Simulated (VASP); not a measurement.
# Zn (P6_3/mmc) in VASP: notebook

The runs below take Zn through single point, with r2SCAN.

All numbers are computed with VASP 6.6.1; they aren't measurements. Logs are shortened: lines on timing, memory, paths and dates and some standing lists are left out, and cuts for length are marked.

### 1 The cell of the first run

The structure is hexagonal, space group P6_3/mmc (No. 194). The conventional cell has a = 2.596 Å, b = 2.596 Å, c = 4.987 Å, α = 90.00°, β = 90.00°, γ = 120.00°. Zn (site symmetry -6m2) has 12 Zn at 2.60 to 2.91 Å within 3.4 Å.

### 2 Single point, r2SCAN

The input, POSCAR:

```
Zn
1.0
    2.5955803708      0.0000000000      0.0000000000
   -1.2977901854      2.2478385387      0.0000000000
    0.0000000000      0.0000000000      4.9867998222
Zn
2
Direct
    0.3333333333      0.6666666667      0.2500000000
    0.6666666667      0.3333333333      0.7500000000
```

The input, INCAR.step1:

```
ALGO = Normal ; EDIFF = 1E-5
ENCUT = 550 ; GGA = PE
GGA_COMPAT = F ; ISMEAR = -1
LASPH = T ; LCHARG = F
LREAL = F ; LWAVE = T
NBANDS = 19 ; NELM = 120
PREC = Accurate ; SIGMA = 0.08
```

The input, INCAR.step2:

```
ALGO = Normal ; EDIFF = 1E-6
ENCUT = 550 ; GGA_COMPAT = F
ISIF = 2 ; ISMEAR = -1
ISTART = 1 ; LASPH = T
LCHARG = F ; LMIXTAU = T
LREAL = F ; LWAVE = F
METAGGA = R2SCAN ; NBANDS = 19
NELM = 120 ; PREC = Accurate
SIGMA = 0.08
```

The input, KPOINTS:

```
k-points
0
Gamma
  18 18 10
```

Potentials or basis: VASP PAW PBE potentials, release 64 (Zn).

Started as:

```sh
cat potpaw_PBE.64/Zn/POTCAR > POTCAR
cp INCAR.step1 INCAR
mpirun -np 1 vasp_std > vasp.out
cp INCAR.step2 INCAR
mpirun -np 1 vasp_std > vasp.out
```

OUTCAR:

```text
EDIFF = 1E-6
   ENCUT = 550
   ISIF = 2
   ISMEAR = -1
   ISTART = 1
   LASPH = T
   LREAL = F
   METAGGA = R2SCAN
   NELM = 120
   PREC = Accurate

 ion  position               nearest neighbor table
   1  0.333  0.667  0.250-   2 2.91   2 2.91   2 2.91   2 2.91   2 2.91   2 2.91
   2  0.667  0.333  0.750-   1 2.91   1 2.91   1 2.91   1 2.91   1 2.91   1 2.91

  LATTYP: Found a hexagonal cell.
 ALAT       =     2.5955803708
 C/A-ratio  =     1.9212658095

  Lattice vectors:

 A1 = (   2.5955803708,   0.0000000000,   0.0000000000)
 A2 = (  -1.2977901854,   2.2478385387,   0.0000000000)
 A3 = (   0.0000000000,   0.0000000000,   4.9867998222)

Analysis of symmetry for initial positions (statically):
=====================================================================
 Subroutine PRICEL returns:
 Original cell was already a primitive cell.

 Routine SETGRP: Setting up the symmetry group for a
 hexagonal supercell.

 Subroutine GETGRP returns: Found 24 space group operations
 (whereof 12 operations were pure point group operations)
 out of a pool of 24 trial point group operations.

The static configuration has the point symmetry D_3d.
 The point group associated with its full space group is D_6h.

Analysis of symmetry for dynamics (positions and initial velocities):
=====================================================================
 Subroutine PRICEL returns:
 Original cell was already a primitive cell.

 Routine SETGRP: Setting up the symmetry group for a
 hexagonal supercell.

 Subroutine GETGRP returns: Found 24 space group operations
 (whereof 12 operations were pure point group operations)
 out of a pool of 24 trial point group operations.

The dynamic configuration has the point symmetry D_3d.
 The point group associated with its full space group is D_6h.

 Subroutine INISYM returns: Found 24 space group operations
 (whereof 12 operations are pure point group operations),
 and found     1 'primitive' translations

----------------------------------------------------------------------------------------

                                     Primitive cell

  volume of cell :      29.0952

  direct lattice vectors                    reciprocal lattice vectors
     2.595580371  0.000000000  0.000000000     0.385270289  0.222435905  0.000000000
    -1.297790185  2.247838539  0.000000000     0.000000000  0.444871810  0.000000000
     0.000000000  0.000000000  4.986799822     0.000000000  0.000000000  0.200529405

  length of vectors
     2.595580371  2.595580371  4.986799822     0.444871810  0.444871810  0.200529405

  position of ions in fractional coordinates (direct lattice)
     0.333333333  0.666666667  0.250000000
     0.666666667  0.333333333  0.750000000

  ion indices of the primitive-cell ions
   primitive index   ion index
                 1           1
                 2           2

----------------------------------------------------------------------------------------

 KPOINTS: k-points

Automatic generation of k-mesh.
 Grid dimensions read from file:
 generate k-points for:   18   18   10

 Generating k-lattice:

  Cartesian coordinates                     Fractional coordinates (reciprocal lattice)
     0.021403905  0.012357550  0.000000000     0.055555556 -0.000000000  0.000000000
     0.000000000  0.024715101  0.000000000     0.000000000  0.055555556  0.000000000
     0.000000000  0.000000000  0.020052940     0.000000000  0.000000000  0.100000000

  Length of vectors
     0.024715101  0.024715101  0.020052940

  Shift w.r.t. Gamma in fractional coordinates (k-lattice)
     0.000000000  0.000000000  0.000000000

 Subroutine IBZKPT returns following result:
 ===========================================

 Found    222 irreducible k-points:

 Following reciprocal coordinates:
            Coordinates               Weight
  0.000000  0.000000  0.000000      1.000000
  0.055556  0.000000  0.000000      6.000000
  0.111111  0.000000  0.000000      6.000000
  0.166667 -0.000000  0.000000      6.000000
  0.222222 -0.000000  0.000000      6.000000
  0.277778 -0.000000  0.000000      6.000000
[... 16 lines left out ...]
  0.333333  0.111111  0.000000     12.000000
  0.388889  0.111111  0.000000     12.000000
 [... further k-points ...]
   k-points           NKPTS =    222   k-points in BZ     NKDIM =    222   number of bands    NBANDS=     19
   number of dos      NEDOS =    301   number of ions     NIONS =      2
   total plane-waves  NPLWV =  16000
   dimension x,y,z NGX =    20 NGY =   20 NGZ =   40
   dimension x,y,z NGXF=    40 NGYF=   40 NGZF=   80
   ions per type =               2
   NGX,Y,Z   is equivalent  to a cutoff of  12.81, 12.81, 13.33 a.u.
   NGXF,Y,Z  is equivalent  to a cutoff of  25.62, 25.62, 26.67 a.u.
 SYSTEM =  unknown system
   PREC   = accura    normal or accurate (medium, high low for compatibility)
   ISTART =      1    job   : 0-new  1-cont  2-samecut
   ICHARG =      0    charge: 1-file 2-atom 10-const
   ISPIN  =      1    spin polarized calculation?
   LNONCOLLINEAR =      F non collinear calculations
   LSORBIT =      F    spin-orbit coupling
   LASPH  =      T    aspherical Exc in radial PAW
   ENCUT  =  550.0 eV  40.42 Ry    6.36 a.u.   4.96  4.96  9.54*2*pi/ulx,y,z
   NELM   =    120;   NELMIN=  2; NELMDL=  0     # of ELM steps
   EDIFF  = 0.1E-05   stopping-criterion for ELM
   LREAL  =      F    real-space projection
   EDIFFG = 0.1E-04   stopping-criterion for IOM
   NSW    =      0    number of steps for IOM
   IBRION =     -1    ionic relax: 0-MD 1-quasi-New 2-CG
   NFREE  =      0    steps in history (QN), initial steepest desc. (CG)
   ISIF   =      2    stress and relaxation
   ISYM   =      2    0-nonsym 1-usesym 2-fastsym
   POTIM  = 0.5000    time-step for ionic-motion
   TEBEG  =    0.0;   TEEND  =   0.0 temperature during run
   PSTRESS=    0.0 pullay stress
   NELECT =      24.0000    total number of electrons
   NUPDOWN=      -1.0000    fix difference up-down
   EMIN   =  10.00;   EMAX   =-10.00  energy-range for DOS
   EFERMI =   0.00;   METHOD = LEGACY
   ISMEAR =    -1;   SIGMA  =   0.08  broadening in eV -4-tet -1-fermi 0-gaus
   EFERMI_NEDOS =   21; number of points for ismear=-14 and -15
   IALGO  =     38    algorithm
   IMIX   =      4    mixing-type and parameters
     AMIX     =   0.40;   BMIX     =  1.00
     AMIX_MAG =   1.60;   BMIX_MAG =  1.00
  volume/ion in A,a.u.               =      14.55        98.17
  Fermi-wavevector in a.u.,A,eV,Ry     =   1.535341  2.901373 32.072616  2.357271
  Thomas-Fermi vector in A             =   2.642143
   LORBIT       =      0    0 simple, 1 ext, 2 COOP (PROOUT), +10 PAW based schemes
   METAGGA = R2SCAN    functional components
   LHFCALC =     F    Hartree Fock is set to
   AEXX    =    0.0000 exact exchange contribution
   IVDW    =     0    specifies the selected vdW correction
   LEPSILON=     F    determine dielectric tensor
   LRPA    =     F    only Hartree local field effects (RPA)
 non-spin polarized calculation
  energy-cutoff  :      550.00
  volume of cell :       29.10
 maximum number of plane-waves:       873
 NGX is ok and might be reduce to    20

 number of electron      24.0000030 magnetization

 Free energy of the ion-electron system (eV)
  ---------------------------------------------------
  ext. energy  EPLUGINS =         0.00000000
  ---------------------------------------------------
  free energy    TOTEN  =       -17.80751423 eV

  energy without entropy =      -17.80235015  energy(sigma->0) =      -17.80493219

 E-fermi :   3.2617     XC(G=0): -12.8818

 val. band max:        3.2436919050   @ k =   0.1667  -0.0000   0.2000
 cond. band min:       3.2633375880   @ k =   0.2778   0.2778   0.3000
 fundamental gap:      0.0196456830
 Fermi energy:         3.2616656266

 k-point     1 :       0.0000    0.0000    0.0000
  band No.  band energies     occupation
      1      -7.9421      2.00000
      2      -5.9750      2.00000
      3      -5.1344      2.00000
      4      -4.8308      2.00000
      5      -4.8308      2.00000
      6      -4.7836      2.00000
[... 11 lines left out ...]
     18      24.3324      0.00000
     19      24.6390      0.00000

 k-point     2 :       0.0556    0.0000    0.0000
  band No.  band energies     occupation
      1      -7.8403      2.00000
      2      -5.9259      2.00000
      3      -5.1218      2.00000
      4      -4.8436      2.00000
      5      -4.8058      2.00000
      6      -4.7964      2.00000
[... 11 lines left out ...]
     18      23.3406      0.00000
     19      25.7425      0.00000

 k-point     3 :       0.1111    0.0000    0.0000
  band No.  band energies     occupation
      1      -7.5388      2.00000
      2      -5.7912      2.00000
      3      -5.0900      2.00000
      4      -4.8751      2.00000
      5      -4.8247      2.00000
      6      -4.7331      2.00000
[... 11 lines left out ...]
     18      22.3189      0.00000
     19      24.2586      0.00000

 k-point     4 :       0.1667   -0.0000    0.0000
  band No.  band energies     occupation
      1      -7.0531      2.00000
      2      -5.6139      2.00000
      3      -5.0586      2.00000
      4      -4.9138      2.00000
      5      -4.8178      2.00000
      6      -4.6839      2.00000
[... 11 lines left out ...]
     18      21.0203      0.00000
     19      21.9751      0.00000

 k-point     5 :       0.2222   -0.0000    0.0000
  band No.  band energies     occupation
      1      -6.4356      2.00000
      2      -5.4839      2.00000
      3      -5.0145      2.00000
      4      -4.9271      2.00000
      5      -4.8915      2.00000
      6      -4.7057      2.00000
[... 11 lines left out ...]
     18      19.8136      0.00000
     19      20.5024      0.00000
[... 334 lines left out ...]
      2      -5.3519      2.00000
      3      -5.0858      2.00000
      4      -4.9790      2.00000
      5      -4.9162      2.00000
      6      -4.7267      2.00000
[... 11 lines left out ...]
     18      19.0263      0.00000
     19      19.9262      0.00000

 k-point    22 :       0.2778    0.1111    0.0000
  band No.  band energies     occupation
      1      -5.4831      2.00000
      2      -5.4008      2.00000
      3      -5.2046      2.00000
      4      -4.8240      2.00000
      5      -4.7895      2.00000
      6      -4.7276      2.00000
[... 11 lines left out ...]
     18      18.3509      0.00000
     19      19.5869      0.00000

 k-point    23 :       0.3333    0.1111    0.0000
  band No.  band energies     occupation
      1      -5.5268      2.00000
      2      -5.4394      2.00000
      3      -5.2882      2.00000
      4      -4.8377      2.00000
      5      -4.7278      2.00000
      6      -4.6273      2.00000
[... 11 lines left out ...]
     18      17.8398      0.00000
     19      19.1744      0.00000

 k-point    24 :       0.3889    0.1111    0.0000
  band No.  band energies     occupation
      1      -5.5723      2.00000
      2      -5.4728      2.00000
      3      -5.3372      2.00000
      4      -4.8679      2.00000
      5      -4.6680      2.00000
      6      -4.6628      2.00000
[... 11 lines left out ...]
     18      17.5223      0.00000
     19      18.9120      0.00000

 [... further k-points ...]
[... 5 lines left out ...]
  --------------------------------------------------------------------------------------
  -------------------------------------------------------------------------------------
  Total        0.1051768      0.1051768      0.0445773      0.0000000     -0.0000000      0.0000000
  in kB        5.7917383      5.7917383      2.4547253      0.0000000     -0.0000000      0.0000000
  external PRESSURE =       4.6794006 kB  Pullay stress =       0.0000000 kB

 VOLUME and BASIS-vectors are now :
 -----------------------------------------------------------------------------
  energy-cutoff  :      550.00
  volume of cell :       29.10
      direct lattice vectors                 reciprocal lattice vectors
     2.595580371  0.000000000  0.000000000     0.385270289  0.222435905  0.000000000
    -1.297790185  2.247838539  0.000000000     0.000000000  0.444871810  0.000000000
     0.000000000  0.000000000  4.986799822     0.000000000  0.000000000  0.200529405

 POSITION                                       TOTAL-FORCE (eV/Angst)
 -----------------------------------------------------------------------------------
     -0.00000      1.49856      1.24670         0.000000      0.000000      0.000000
      1.29779      0.74928      3.74010        -0.000000     -0.000000      0.000000
 -----------------------------------------------------------------------------------
    total drift:                               -0.000000      0.000000     -0.000000

  FREE ENERGIE OF THE ION-ELECTRON SYSTEM (eV)
  ---------------------------------------------------
  free  energy   TOTEN  =       -17.8075142278 eV

  energy  without entropy=      -17.8023501509  energy(sigma->0) =      -17.80493219
```

Run time: 7.3 min. Hardware: 1 thread of Intel Xeon 8481C, shared host; peak memory 0.23 GiB.

What came out:

```
Free energy            : -17.8075 eV
Pressure               : 0.5 GPa
Band gap on the k mesh : zero (bands 12 and 13 overlap by 5.30 eV)
```

Caveat: the PAW data sets were made with another functional, which shifts forces and pressure a little.

### 3 Single point, r2SCAN

The input, POSCAR:

```
Zn
1.0
    1.2977901854     -2.2478385387      0.0000000000
    1.2977901854      2.2478385387      0.0000000000
    0.0000000000      0.0000000000      4.9867998222
Zn
2
Direct
    0.6666666670      0.3333333330      0.2500000000
    0.3333333330      0.6666666670      0.7500000000
```

The input, INCAR.step1:

```
  PREC = Accurate
  ENCUT = 550
  ISMEAR = -1
  SIGMA = 0.08
  LREAL = False
  LASPH = True
  NELM = 120
  NBANDS = 19
  GGA = PE
  ALGO = Normal
  EDIFF = 1E-5
  LWAVE = True
  LCHARG = False
  GGA_COMPAT = False
```

The input, INCAR.step2:

```
  PREC = Accurate
  ENCUT = 550
  EDIFF = 1E-6
  ISMEAR = -1
  SIGMA = 0.08
  LREAL = False
  LASPH = True
  NELM = 120
  ALGO = Normal
  ISIF = 2
  LWAVE = False
  LCHARG = False
  METAGGA = R2SCAN
  LMIXTAU = True
  NBANDS = 19
  ISTART = 1
  GGA_COMPAT = False
```

The input, KPOINTS:

```
regular mesh
0
Gamma
  16 16 7
```

Potentials or basis: VASP PAW PBE potentials, release 64 (Zn).

Started as:

```sh
cat potpaw_PBE.64/Zn/POTCAR > POTCAR
cp INCAR.step1 INCAR
mpirun -np 1 vasp_std > vasp.out
cp INCAR.step2 INCAR
mpirun -np 1 vasp_std > vasp.out
```

Wall time 4.1 min (1 thread of Intel Xeon (Emerald Rapids), shared host); peak memory 0.19 GiB.

The run converged. Its results:

```yaml
Free_energy: -17.8021 eV
Pressure: 0.5 GPa
Band_gap_on_the_k_mesh: zero (bands 12 and 13 overlap by 4.64 eV)
```

Stress tensor (GPa, compression positive):
```
 1.40  0.00  0.00
 0.00  1.40  0.00
 0.00  0.00 -1.21
```

Levels at points of the mesh, in eV from the Fermi level:
| k point | band 10 | band 11 | band 12 | band 13 | band 14 | band 15 |
| --- | --- | --- | --- | --- | --- | --- |
| (0.00, 0.00, 0.00) | -7.40 | -7.40 | -4.10 | -3.43 | 13.64 | 17.49 |
| (0.50, 0.00, 0.00) | -7.14 | -2.95 | -2.02 | 2.79 | 3.91 | 4.61 |

Caveat: the PAW data sets were made with another functional, which shifts forces and pressure a little.

The gap in the log of VASP goes by the Fermi energy; the results here count the filled bands.